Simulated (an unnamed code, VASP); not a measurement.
## TiSi3O8: VASP beside the unnamed code

```
Ti Si O
1.0
     4.73429   -1.77853   -0.03572
     4.73429    1.77853   -0.03572
    -2.58668    0.00000    6.61924
Ti Si O
1 3 8
Cartesian
  -0.0590 0.0000 0.0045
  1.4780 0.0000 2.4953
  -1.2264 0.0000 3.3196
  0.0239 0.0000 5.7400
  3.1357 0.0000 3.1383
  1.7717 0.0000 0.7088
  -0.2085 0.0000 1.8967
  6.5729 0.0000 2.5862
  1.6145 0.0000 6.3782
  0.4450 0.0000 3.9970
  -1.5604 0.0000 5.0430
  4.9861 0.0000 5.8125
```

Alike in both runs: task single point; functional r2SCAN; k mesh 8 × 8 × 4; no spin polarisation.

|  | VASP | unnamed code |
| --- | --- | --- |
| version | VASP 6.6.1 | unnamed code |
| potentials or method | VASP PAW PBE potentials, release 64 (Ti_sv, Si, O) | plane waves, PAW |
| plane-wave cutoff (eV) | 520 | 500 |
| occupations | gaussian, width 0.01 eV | fixed |
| valence electrons in the cell | 72 | 72 |

```csv
,VASP,unnamed code,unnamed code less VASP
gap on the k mesh at the Fermi level (eV),3.28,3.26,-0.026
pressure (GPa),0.7,0.0,-0.70
rms of the force components (eV/Å),0.017,0.002,-0.0155
```

VASP's potentials were made for PBE, not for r2SCAN.

Run times:

- unnamed code: 16 s of wall time on 1 NVIDIA H100 GPU, with 2 threads of an AMD EPYC 7R13 (Zen 3).

Each time is that of a single run on a shared host, so it is rough. A run may also have computed things that aren't shown. The unnamed code was a development build. These times show the scale of the cost.
